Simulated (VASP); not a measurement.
Runs of VASP 6.6.1 on BP. The structure is cubic, space group Pm-3m (No. 221). Conventional cell: a = 2.708 Å, b = 2.708 Å, c = 2.708 Å, α = 90.00°, β = 90.00°, γ = 90.00°. Within 3.1 Å of B (site symmetry m-3m) lie 8 P at 2.35 Å and 6 B at 2.71 Å. Within 3.1 Å of P (site symmetry m-3m) lie 8 B at 2.35 Å and 6 P at 2.71 Å. 

```csv
level,k mesh,cutoff (eV),smearing,grid for exact exchange (PRECFOCK),share of exact exchange,screening parameter,gap on the mesh (eV),pressure (GPa)
PBE-based screened hybrid with 40 % exact exchange,4 × 4 × 4,420,fermi-dirac 0.02 eV,Normal,0.4,0.1 1/Å,none,-9.2
PBE-based screened hybrid with 75 % exact exchange,4 × 4 × 4,420,fermi-dirac 0.02 eV,Normal,0.75,0.2078 1/Å,none,-12.8
HSE06,4 × 4 × 4,420,fermi-dirac 0.02 eV,Normal,0.25,0.2079 1/Å,none,-6.1
r2SCAN,6 × 6 × 6,550,tetrahedron,-,-,-,none,(a)
```

Alike in all rows: task single point; potentials or basis VASP PAW PBE potentials, release 64 (B, P); no spin polarisation; cell as given.

Question: Estimate the missing entries.

Answer: (a) 1.9.

Caveats: all runs use coarse meshes; the structure was generated, so it needn't be the stable form of BP; the PAW data sets were made with another functional, which shifts forces and pressure a little; tetrahedron occupations give inexact forces and stress in metals (at least some runs).

A gap of «none» marks levels without a gap at the run's occupations.

Run times: 4 timed runs behind this (inputs of 2 atoms) took 20 s to 3.9 min of wall time each, on one MPI rank of AMD EPYC 7R13 (Zen 3). For example: r2SCAN single point, 20 s; HSE06 single point, 30 s. Launch command: `mpirun -np 1 vasp_std > vasp.out`. Each time covers all that its run computed. The hosts were shared with other jobs, which can slow a run.
